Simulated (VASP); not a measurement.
# Cd3SeS2 (P6_3mc) in VASP: single point with r2SCAN

Aim: the single point of Cd3SeS2 with r2SCAN.

Program: VASP 6.6.1. These are calculated values, not measurements. Logs are shortened: lines on timing, memory, paths and dates and some standing lists are left out, and cuts for length are marked.

## (1) The cell of the first run

The structure is hexagonal, space group P6_3mc (No. 186). The conventional cell has a = 4.257 Å, b = 4.257 Å, c = 20.823 Å, α = 90.00°, β = 90.00°, γ = 120.00°. Within 3.4 Å of Cd (site symmetry 3m) lie 4 S at 2.57 to 2.59 Å. Cd (site symmetry 3m) has 1 S at 2.57 Å and 3 Se at 2.65 Å within 3.4 Å. Within 3.4 Å of Cd (site symmetry 3m) lie 3 S at 2.58 Å and 1 Se at 2.69 Å. Within 3.5 Å of Se (site symmetry 3m) lie 4 Cd at 2.65 to 2.69 Å. S (site symmetry 3m) has 4 Cd at 2.57 to 2.58 Å within 3.4 Å. S (site symmetry 3m) has 4 Cd at 2.57 to 2.59 Å within 3.4 Å.

## (2) Single point, r2SCAN

The input, POSCAR:

```
Cd3SeS2
1.0
    4.2570224330      0.0000000000      0.0000000000
   -2.1285112165      3.6866895714      0.0000000000
    0.0000000000      0.0000000000     20.8231224000
Cd Se S
6 2 4
Direct
    0.6666666667      0.3333333333      0.9997850000
    0.6666666667      0.3333333333      0.3380020000
    0.6666666667      0.3333333333      0.6617890000
    0.3333333333      0.6666666667      0.1617890000
    0.3333333333      0.6666666667      0.4997850000
    0.3333333333      0.6666666667      0.8380020000
    0.6666666667      0.3333333333      0.7907640000
    0.3333333333      0.6666666667      0.2907640000
    0.6666666667      0.3333333333      0.1233560000
    0.6666666667      0.3333333333      0.4613040000
    0.3333333333      0.6666666667      0.6233560000
    0.3333333333      0.6666666667      0.9613040000
```

The input, INCAR.step1:

```
PREC     = Accurate       # precision mode
ENCUT    = 520            # plane-wave cutoff, eV
ISMEAR   = 0              # smearing method
SIGMA    = 0.02           # smearing width, eV
LREAL    = F              # projectors in reciprocal space
LASPH    = T              # aspherical terms in the spheres
NELM     = 100            # most SCF steps
NBANDS   = 66             # bands
GGA      = PE             # functional
ALGO     = Normal         # electronic algorithm
EDIFF    = 1E-4           # SCF threshold, eV
LWAVE    = T              # write WAVECAR
LCHARG   = F              # write CHGCAR
```

The input, INCAR.step2:

```
PREC     = Accurate       # precision mode
ENCUT    = 520            # plane-wave cutoff, eV
EDIFF    = 1E-7           # SCF threshold, eV
ISMEAR   = 0              # smearing method
SIGMA    = 0.02           # smearing width, eV
LREAL    = F              # projectors in reciprocal space
LASPH    = T              # aspherical terms in the spheres
NELM     = 100            # most SCF steps
ALGO     = Normal         # electronic algorithm
ISIF     = 2              # what is computed and relaxed
LWAVE    = F              # write WAVECAR
LCHARG   = F              # write CHGCAR
METAGGA  = R2SCAN         # meta-GGA
LMIXTAU  = T            
NBANDS   = 66             # bands
ISTART   = 1
```

The input, KPOINTS:

```
regular mesh
0
Gamma
  6 6 2
```

Potentials or basis: VASP PAW PBE potentials, release 64 (Cd, Se, S).

Command:

```console
$ cat potpaw_PBE.64/Cd/POTCAR potpaw_PBE.64/Se/POTCAR potpaw_PBE.64/S/POTCAR > POTCAR
$ cp INCAR.step1 INCAR
$ mpirun -np 1 vasp_std > vasp.out
$ cp INCAR.step2 INCAR
$ mpirun -np 1 vasp_std > vasp.out
```

OUTCAR:

```text
PREC = Accurate
   ENCUT = 520
   EDIFF = 1E-7
   ISMEAR = 0
   LREAL = F
   LASPH = T
   NELM = 100
   ISIF = 2
   METAGGA = R2SCAN
   ISTART = 1

 ion  position               nearest neighbor table
   1  0.667  0.333  1.000-   9 2.57  12 2.59  12 2.59  12 2.59
   2  0.667  0.333  0.338-  10 2.57   8 2.65   8 2.65   8 2.65
   3  0.667  0.333  0.662-  11 2.58  11 2.58  11 2.58   7 2.69
   4  0.333  0.667  0.162-   9 2.58   9 2.58   9 2.58   8 2.69
   5  0.333  0.667  0.500-  11 2.57  10 2.59  10 2.59  10 2.59
   6  0.333  0.667  0.838-  12 2.57   7 2.65   7 2.65   7 2.65
   7  0.667  0.333  0.791-   6 2.65   6 2.65   6 2.65   3 2.69
   8  0.333  0.667  0.291-   2 2.65   2 2.65   2 2.65   4 2.69
   9  0.667  0.333  0.123-   1 2.57   4 2.58   4 2.58   4 2.58
  10  0.667  0.333  0.461-   2 2.57   5 2.59   5 2.59   5 2.59
  11  0.333  0.667  0.623-   5 2.57   3 2.58   3 2.58   3 2.58
  12  0.333  0.667  0.961-   6 2.57   1 2.59   1 2.59   1 2.59

  LATTYP: Found a hexagonal cell.
 ALAT       =     4.2570224330
 C/A-ratio  =     4.8914758444

  Lattice vectors:

 A1 = (   4.2570224330,   0.0000000000,   0.0000000000)
 A2 = (  -2.1285112165,   3.6866895714,   0.0000000000)
 A3 = (   0.0000000000,   0.0000000000,  20.8231224000)

Analysis of symmetry for initial positions (statically):
=====================================================================
 Subroutine PRICEL returns:
 Original cell was already a primitive cell.

 Routine SETGRP: Setting up the symmetry group for a
 hexagonal supercell.

 Subroutine GETGRP returns: Found 12 space group operations
 (whereof  6 operations were pure point group operations)
 out of a pool of 24 trial point group operations.

The static configuration has the point symmetry C_3v.
 The point group associated with its full space group is C_6v.

Analysis of symmetry for dynamics (positions and initial velocities):
=====================================================================
 Subroutine PRICEL returns:
 Original cell was already a primitive cell.

 Routine SETGRP: Setting up the symmetry group for a
 hexagonal supercell.

 Subroutine GETGRP returns: Found 12 space group operations
 (whereof  6 operations were pure point group operations)
 out of a pool of 24 trial point group operations.

The dynamic configuration has the point symmetry C_3v.
 The point group associated with its full space group is C_6v.

 Subroutine INISYM returns: Found 12 space group operations
 (whereof  6 operations are pure point group operations),
 and found     1 'primitive' translations

----------------------------------------------------------------------------------------

                                     Primitive cell

  volume of cell :     326.8048

  direct lattice vectors                    reciprocal lattice vectors
     4.257022433  0.000000000  0.000000000     0.234905974  0.135623027  0.000000000
    -2.128511217  3.686689571  0.000000000     0.000000000  0.271246054  0.000000000
     0.000000000  0.000000000 20.823122400     0.000000000  0.000000000  0.048023538

  length of vectors
     4.257022433  4.257022433 20.823122400     0.271246054  0.271246054  0.048023538

  position of ions in fractional coordinates (direct lattice)
     0.666666667  0.333333333  0.999785000
     0.666666667  0.333333333  0.338002000
     0.666666667  0.333333333  0.661789000
     0.333333333  0.666666667  0.161789000
     0.333333333  0.666666667  0.499785000
     0.333333333  0.666666667  0.838002000
     0.666666667  0.333333333  0.790764000
     0.333333333  0.666666667  0.290764000
     0.666666667  0.333333333  0.123356000
     0.666666667  0.333333333  0.461304000
     0.333333333  0.666666667  0.623356000
     0.333333333  0.666666667  0.961304000

  ion indices of the primitive-cell ions
   primitive index   ion index
                 1           1
                 2           2
                 3           3
                 4           4
                 5           5
                 6           6
                 7           7
                 8           8
                 9           9
                10          10
                11          11
                12          12

----------------------------------------------------------------------------------------

 KPOINTS: regular mesh

Automatic generation of k-mesh.
 Grid dimensions read from file:
 generate k-points for:    6    6    2

 Generating k-lattice:

  Cartesian coordinates                     Fractional coordinates (reciprocal lattice)
     0.039150996  0.022603838  0.000000000     0.166666667 -0.000000000  0.000000000
     0.000000000  0.045207676  0.000000000     0.000000000  0.166666667  0.000000000
     0.000000000  0.000000000  0.024011769     0.000000000  0.000000000  0.500000000

  Length of vectors
     0.045207676  0.045207676  0.024011769

  Shift w.r.t. Gamma in fractional coordinates (k-lattice)
     0.000000000  0.000000000  0.000000000

 Subroutine IBZKPT returns following result:
 ===========================================

 Found     14 irreducible k-points:

 Following reciprocal coordinates:
            Coordinates               Weight
  0.000000  0.000000  0.000000      1.000000
  0.166667  0.000000  0.000000      6.000000
  0.333333  0.000000  0.000000      6.000000
  0.500000  0.000000  0.000000      3.000000
  0.166667  0.166667  0.000000      6.000000
  0.333333  0.166667  0.000000     12.000000
  0.333333  0.333333  0.000000      2.000000
  0.000000  0.000000  0.500000      1.000000
  0.166667  0.000000  0.500000      6.000000
  0.333333  0.000000  0.500000      6.000000
  0.500000  0.000000  0.500000      3.000000
  0.166667  0.166667  0.500000      6.000000
  0.333333  0.166667  0.500000     12.000000
  0.333333  0.333333  0.500000      2.000000
   k-points           NKPTS =     14   k-points in BZ     NKDIM =     14   number of bands    NBANDS=     66
   number of dos      NEDOS =    301   number of ions     NIONS =     12
   total plane-waves  NPLWV = 163840
   dimension x,y,z NGX =    32 NGY =   32 NGZ =  160
   dimension x,y,z NGXF=    64 NGYF=   64 NGZF=  320
   ions per type =               6   2   4
   NGX,Y,Z   is equivalent  to a cutoff of  12.50, 12.50, 12.77 a.u.
   NGXF,Y,Z  is equivalent  to a cutoff of  24.99, 24.99, 25.55 a.u.
 SYSTEM =  unknown system
   PREC   = accura    normal or accurate (medium, high low for compatibility)
   ISTART =      1    job   : 0-new  1-cont  2-samecut
   ICHARG =      0    charge: 1-file 2-atom 10-const
   ISPIN  =      1    spin polarized calculation?
   LNONCOLLINEAR =      F non collinear calculations
   LSORBIT =      F    spin-orbit coupling
   LASPH  =      T    aspherical Exc in radial PAW
   ENCUT  =  520.0 eV  38.22 Ry    6.18 a.u.   7.92  7.92 38.72*2*pi/ulx,y,z
   NELM   =    100;   NELMIN=  2; NELMDL=  0     # of ELM steps
   EDIFF  = 0.1E-06   stopping-criterion for ELM
   LREAL  =      F    real-space projection
   EDIFFG = 0.1E-05   stopping-criterion for IOM
   NSW    =      0    number of steps for IOM
   IBRION =     -1    ionic relax: 0-MD 1-quasi-New 2-CG
   NFREE  =      0    steps in history (QN), initial steepest desc. (CG)
   ISIF   =      2    stress and relaxation
   ISYM   =      2    0-nonsym 1-usesym 2-fastsym
   POTIM  = 0.5000    time-step for ionic-motion
   TEBEG  =    0.0;   TEEND  =   0.0 temperature during run
   PSTRESS=    0.0 pullay stress
   NELECT =     108.0000    total number of electrons
   NUPDOWN=      -1.0000    fix difference up-down
   EMIN   =  10.00;   EMAX   =-10.00  energy-range for DOS
   EFERMI =   0.00;   METHOD = LEGACY
   ISMEAR =     0;   SIGMA  =   0.02  broadening in eV -4-tet -1-fermi 0-gaus
   EFERMI_NEDOS =   21; number of points for ismear=-14 and -15
   IALGO  =     38    algorithm
   IMIX   =      4    mixing-type and parameters
     AMIX     =   0.40;   BMIX     =  1.00
     AMIX_MAG =   1.60;   BMIX_MAG =  1.00
  volume/ion in A,a.u.               =      27.23       183.78
  Fermi-wavevector in a.u.,A,eV,Ry     =   1.131844  2.138875 17.430031  1.281071
  Thomas-Fermi vector in A             =   2.268544
   LORBIT       =      0    0 simple, 1 ext, 2 COOP (PROOUT), +10 PAW based schemes
   METAGGA = R2SCAN    functional components
   LHFCALC =     F    Hartree Fock is set to
   AEXX    =    0.0000 exact exchange contribution
   IVDW    =     0    specifies the selected vdW correction
   LEPSILON=     F    determine dielectric tensor
   LRPA    =     F    only Hartree local field effects (RPA)
 non-spin polarized calculation
 Gauss-broadening in eV      SIGMA  =   0.02
  energy-cutoff  :      520.00
  volume of cell :      326.80
 maximum number of plane-waves:      8886
 NGX is ok and might be reduce to    32

 number of electron     108.0000017 magnetization

 Free energy of the ion-electron system (eV)
  ---------------------------------------------------
  ext. energy  EPLUGINS =         0.00000000
  ---------------------------------------------------
  free energy    TOTEN  =      -190.48911138 eV

  energy without entropy =     -190.48911138  energy(sigma->0) =     -190.48911138

 E-fermi :   0.7571     XC(G=0):  -9.3767

 val. band max:        0.6686786123   @ k =   0.0000   0.0000   0.0000
 cond. band min:       1.8488459743   @ k =   0.0000   0.0000   0.0000
 fundamental gap:      1.1801673619
 Fermi energy:         0.7570514305

 k-point     1 :       0.0000    0.0000    0.0000
  band No.  band energies     occupation
      1     -12.1333      2.00000
      2     -12.0611      2.00000
      3     -12.0108      2.00000
      4     -11.8594      2.00000
      5     -11.8329      2.00000
      6     -11.7551      2.00000
[... 58 lines left out ...]
     65       7.3078      0.00000
     66       7.3525      0.00000

 k-point     2 :       0.1667    0.0000    0.0000
  band No.  band energies     occupation
      1     -12.0519      2.00000
      2     -11.9907      2.00000
      3     -11.9382      2.00000
      4     -11.8131      2.00000
      5     -11.7808      2.00000
      6     -11.7181      2.00000
[... 886 lines left out ...]
     65       7.1820      0.00000
     66       7.1820      0.00000

------------------------ aborting loop because EDIFF is reached ----------------------------------------

  FORCE on cell =-STRESS in cart. coord.  units (eV):
  Direction    XX          YY          ZZ          XY          YZ          ZX
  --------------------------------------------------------------------------------------
  -------------------------------------------------------------------------------------
  Total       -2.3951238     -2.3951238     -2.4746175      0.0000000      0.0000000      0.0000000
  in kB      -11.7422194    -11.7422194    -12.1319411      0.0000000      0.0000000      0.0000000
  external PRESSURE =     -11.8721266 kB  Pullay stress =       0.0000000 kB

 VOLUME and BASIS-vectors are now :
 -----------------------------------------------------------------------------
  energy-cutoff  :      520.00
  volume of cell :      326.80
      direct lattice vectors                 reciprocal lattice vectors
     4.257022433  0.000000000  0.000000000     0.234905974  0.135623027  0.000000000
    -2.128511217  3.686689571  0.000000000     0.000000000  0.271246054  0.000000000
     0.000000000  0.000000000 20.823122400     0.000000000  0.000000000  0.048023538

 POSITION                                       TOTAL-FORCE (eV/Angst)
 -----------------------------------------------------------------------------------
      2.12851      1.22890     20.81865         0.000000      0.000000      0.000109
      2.12851      1.22890      7.03826        -0.000000      0.000000     -0.025119
      2.12851      1.22890     13.78051        -0.000000      0.000000      0.008495
     -0.00000      2.45779      3.36895         0.000000     -0.000000      0.008495
     -0.00000      2.45779     10.40708        -0.000000     -0.000000      0.000109
     -0.00000      2.45779     17.44982         0.000000      0.000000     -0.025119
      2.12851      1.22890     16.46618        -0.000000      0.000000      0.013209
     -0.00000      2.45779      6.05461         0.000000      0.000000      0.013209
      2.12851      1.22890      2.56866        -0.000000     -0.000000      0.002758
      2.12851      1.22890      9.60579        -0.000000      0.000000      0.000548
     -0.00000      2.45779     12.98022        -0.000000      0.000000      0.002758
     -0.00000      2.45779     20.01735         0.000000     -0.000000      0.000548
 -----------------------------------------------------------------------------------
    total drift:                                0.000000      0.000000     -0.010192

  FREE ENERGIE OF THE ION-ELECTRON SYSTEM (eV)
  ---------------------------------------------------
  free  energy   TOTEN  =      -190.4891113849 eV

  energy  without entropy=     -190.4891113849  energy(sigma->0) =     -190.48911138
```

It took 37 min on 1 thread of Intel Xeon 8481C, shared host; peak memory 0.58 GiB.

Results:

```
Free energy            : -190.4891 eV
Pressure               : -1.2 GPa
Largest force          : 0.025 eV/Å
Band gap on the k mesh : 1.18 eV
```

Forces on the atoms (eV/Å):
```
Cd   0.000  0.000  0.000
Cd   0.000  0.000 -0.025
Cd   0.000  0.000  0.008
Cd   0.000  0.000  0.008
Cd   0.000  0.000  0.000
Cd   0.000  0.000 -0.025
Se   0.000  0.000  0.013
Se   0.000  0.000  0.013
S    0.000  0.000  0.003
S    0.000  0.000  0.001
S    0.000  0.000  0.003
S    0.000  0.000  0.001
```

Caveat: the PAW data sets were made with another functional, which shifts forces and pressure a little. A k mesh can miss the band edges.
